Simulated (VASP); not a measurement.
Write the native input for VASP 6.6.1 that does the following.

* Task: single point
* Functional: PBEsol
* Potentials or basis: VASP PAW PBE potentials, release 64 (Ge_d, Sn_d)
* Cutoff: 500 eV
* k mesh: 6 × 6 × 2
* Occupations: methfessel-paxton, width 0.5 eV
* Spin: no spin polarisation
* Dipole correction: no
* Further INCAR settings: ALGO = Normal; EDIFF = 1e-06; NBANDS = 51

The structure of SnGe2 lies in POSCAR:

```
SnGe2
1.0
    4.2416974267      0.0000000000      0.0000000000
   -2.1208487133      3.6734177267      0.0000000000
    0.0000000000      0.0000000000     10.3577214391
Ge Sn
4 2
Direct
    0.0000000000      0.0000000000      0.8818589600
    0.6666666667      0.3333333333      0.5355174596
    0.3333333333      0.6666666667      0.4644825404
    0.0000000000      0.0000000000      0.1181410400
    0.3333333333      0.6666666667      0.2080188601
    0.6666666667      0.3333333333      0.7919811399
```

The input as run:

INCAR

```
PREC = Accurate
ENCUT = 500
EDIFF = 1E-6
ISMEAR = 1
SIGMA = 0.5
LREAL = False
LASPH = True
NELM = 120
ALGO = Normal
ISIF = 2
LWAVE = False
LCHARG = False
GGA = PS
NBANDS = 51
GGA_COMPAT = False
```

KPOINTS

```
Automatic mesh
0
Gamma
  6 6 2
```

Potentials or basis: VASP PAW PBE potentials, release 64 (Ge_d, Sn_d).

The run is started by

```bash
$ cat potpaw_PBE.64/Ge_d/POTCAR potpaw_PBE.64/Sn_d/POTCAR > POTCAR
$ mpirun -np 1 vasp_std > vasp.out
```

Results of the run:

The pressure is -0.3 GPa, the largest force is 0.039 eV/Å and the band gap on the k mesh is zero (bands 42 and 43 overlap by 0.29 eV).

Caveat: semilocal functionals underestimate gaps, and a narrow one can read as zero; the PAW data sets were made with another functional, which shifts forces and pressure a little; spin-orbit coupling is left out, which moves the levels of the heavy elements.

It took 2.4 min on 1 thread of Intel Xeon 8481C (shared host), peak memory 0.31 GiB.
